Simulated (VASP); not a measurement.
Set up this calculation in VASP 6.6.1, as the native input.

```
Task                   : single point
Functional             : PBE
Dispersion             : D3(BJ)
Potentials or basis    : VASP PAW PBE potentials, release 64 (Ga_d, P)
Cutoff                 : 400 eV
k mesh                 : 9 × 9 × 1
Occupations            : gaussian, width 0.05 eV
Spin                   : no spin polarisation
Dipole correction      : yes
Further INCAR settings : ALGO = Normal; EDIFF = 1e-06; NBANDS = 26; NELMDL = -8
```

The structure of GaP lies in POSCAR:

```
GaP
1.0
    3.8812078748      0.0000000000      0.0000000000
   -1.9406039374      3.3612246170      0.0000000000
    0.0000000000      0.0000000000     18.2936109799
Ga P
2 2
Direct
    0.3333333333      0.6666666667      0.2676784532
    1.0000000000      0.0000000000      0.4730400679
    0.6666666667      0.3333333333      0.2459875202
    0.6666666667      0.3333333333      0.4513491349
```

This cell differs from its parent crystal: layers slid over each other.

The input as run:

INCAR

```
PREC = Accurate ; ENCUT = 400
EDIFF = 1E-6 ; ISMEAR = 0
SIGMA = 0.05 ; LREAL = False
LASPH = True ; NELM = 120
ALGO = Normal ; ISIF = 2
LWAVE = False ; LCHARG = True
LDIPOL = True ; IDIPOL = 3
DIPOL = 0.5 0.5 0.360 ; GGA = PE
IVDW = 12 ; LELF = True
LVHAR = True ; LVACPOTAV = True
NBANDS = 26 ; GGA_COMPAT = False
NELMDL = -8
```

KPOINTS

```
regular mesh
0
Gamma
  9 9 1
```

Potentials or basis: VASP PAW PBE potentials, release 64 (Ga_d, P).

The run is started by

```console
$ cat potpaw_PBE.64/Ga_d/POTCAR potpaw_PBE.64/P/POTCAR > POTCAR
$ mpirun -np 1 vasp_std > vasp.out
```

It gave:

- Largest force: 0.209 eV/Å
- Band gap on the k mesh: 0.76 eV (least direct gap 1.15 eV)
- Dispersion energy per atom: -0.188 eV

Caveat: the cell differs from its parent crystal (layers slid over each other).

It took 100 s on 1 thread of Intel Xeon 8259CL (shared host), peak memory 0.31 GiB.
